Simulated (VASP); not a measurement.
Mn: single point with RPBE

The system is Mn.

```
CELL_PARAMETERS angstrom
-1.54050 1.54050 1.54050
1.54050 -1.54050 1.54050
1.54050 1.54050 -1.54050
ATOMIC_POSITIONS crystal
Mn 0.00000 0.00000 0.00000
```

This isn't the form of Mn at room conditions, which is a 58-atom cubic cell.

- Program: VASP 6.6.1
- Task: single point
- Functional: RPBE
- Potentials or basis: VASP PAW PBE potentials, release 64 (Mn_pv)
- Cutoff: 500 eV
- k mesh: 10 × 10 × 10
- Occupations: fermi-dirac, width 0.1 eV
- Spin: collinear spin, ferromagnetic start
- Starting moments: [2.8] μB

The pressure is -3.4 GPa and the net moment is 3.16 μB per cell. The site moments are Mn +3.09 μB and the valence electrons inside the program's atomic spheres are Mn 11.55.

Levels at points of the mesh, in eV from the Fermi level:
Spin up:
```tsv
k point	band 4	band 5	band 6	band 7	band 8	band 9	band 10	band 11	band 12	band 13
(0.00, 0.00, 0.00)	-7.51	-1.93	-1.93	-1.93	-0.71	-0.71	20.92	20.92	20.92	25.84
(0.50, 0.00, 0.00)	-4.12	-2.81	-0.74	-0.56	0.18	0.29	5.77	15.38	16.47	19.99
(0.50, 0.50, 0.50)	-3.83	-3.83	0.07	0.07	0.07	7.95	7.95	7.95	13.42	13.42
```
Spin down:
```csv
k point,band 1,band 2,band 3,band 4,band 5,band 6,band 7,band 8,band 9,band 10
"(0.00, 0.00, 0.00)",-45.59,-45.59,-45.59,-6.93,0.99,0.99,0.99,2.46,2.46,20.99
"(0.50, 0.00, 0.00)",-45.89,-45.69,-45.59,-2.28,-0.15,0.61,2.42,2.71,3.54,7.91
"(0.50, 0.50, 0.50)",-45.81,-45.81,-45.81,-1.67,-1.67,3.28,3.28,3.28,8.80,8.80
```

Run time: 30 s on 1 thread of AMD EPYC 7R13 Processor (Zen 3) (shared host), peak memory 0.11 GiB.

Caveat: the cell stands under tension; the PAW data sets were made with another functional, which shifts forces and pressure a little.
